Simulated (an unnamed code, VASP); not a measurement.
**One calculation of Ca, two programs**

INCAR

```
SYSTEM = Ca
PREC = Accurate
ENCUT = 500
EDIFF = 1E-7
ISMEAR = -1
SIGMA = 0.1
LREAL = .FALSE.
LASPH = .TRUE.
NELM = 120
ALGO = Normal
ISIF = 3
LWAVE = .FALSE.
LCHARG = .FALSE.
GGA = CA
IBRION = 2
NSW = 60
EDIFFG = -0.02
GGA_COMPAT = .FALSE.
NELMIN = 4
```

KPOINTS

```
regular mesh
0
G
  6 6 6
  0 0 0
```

POSCAR

```
Ca
1.0
    0.0000000000      2.4061280000      2.4061280000
    2.4061280000      0.0000000000      2.4061280000
    2.4061280000      2.4061280000      0.0000000000
Ca
1
Direct
    0.0000000000      0.0000000000      0.0000000000
```

Input for the unnamed code:

```yaml
crystal:
  lattice:
    - [0.0, 2.406128, 2.406128]
    - [2.406128, 0.0, 2.406128]
    - [2.406128, 2.406128, 0.0]
  atoms:
    - { symbol: Ca, position: [0.0, 0.0, 0.0] }
  symmetry: { tolerance: 0.0003 }
kpoints:
  mp_grid: { grid: [6, 6, 6], shift: [0, 0, 0] }
magnetization:
  spin_polarized: false
scf:
  occupations: { method: fermi_dirac }
hamiltonian:
  pseudopotentials: { kind: paw }
  xc: lda
basis:
  ecutwfc: 420
output:
  forces: true
  stress: true
  eigenvalues: true
relax:
  max_steps: 40
  cell: {}
  f_tol: 0.02
  max_displacement: 0.1
```

Alike in both runs: task relaxation of cell and atoms; functional LDA; k mesh 6 × 6 × 6; no spin polarisation.

|  | VASP | unnamed code |
| --- | --- | --- |
| version | VASP 6.6.1 | unnamed code |
| potentials or method | VASP PAW LDA potentials, release 64 (Ca_sv), cutoff 500 eV | PAW plane waves |
| occupations | fermi-dirac, width 0.1 eV | fermi-dirac |
| valence electrons in the cell | 10 | 10 |

The unnamed code gave:

| Item | Value |
| --- | --- |
| gap on the k mesh at the Fermi level, each at its own relaxed structure (eV) | none |
| relaxed volume (Å³/atom) | 38.07 |
| relaxed cell length with the largest relative difference (Å) | 3.776 |

Problem. Which values does VASP return?

Solution. gap on the k mesh at the Fermi level, each at its own relaxed structure (eV): none; relaxed volume (Å³/atom): 38.14; relaxed cell length with the largest relative difference (Å): 3.778.

LDA's correlation is that of Perdew and Zunger in VASP and of Perdew and Wang (1992) in the unnamed code. A gap of «none» marks a metal or a gap that the smearing closes.

The k mesh is coarse, so the values compare programs but aren't converged. Noted on VASP's run: the volume moved by over 15 %.
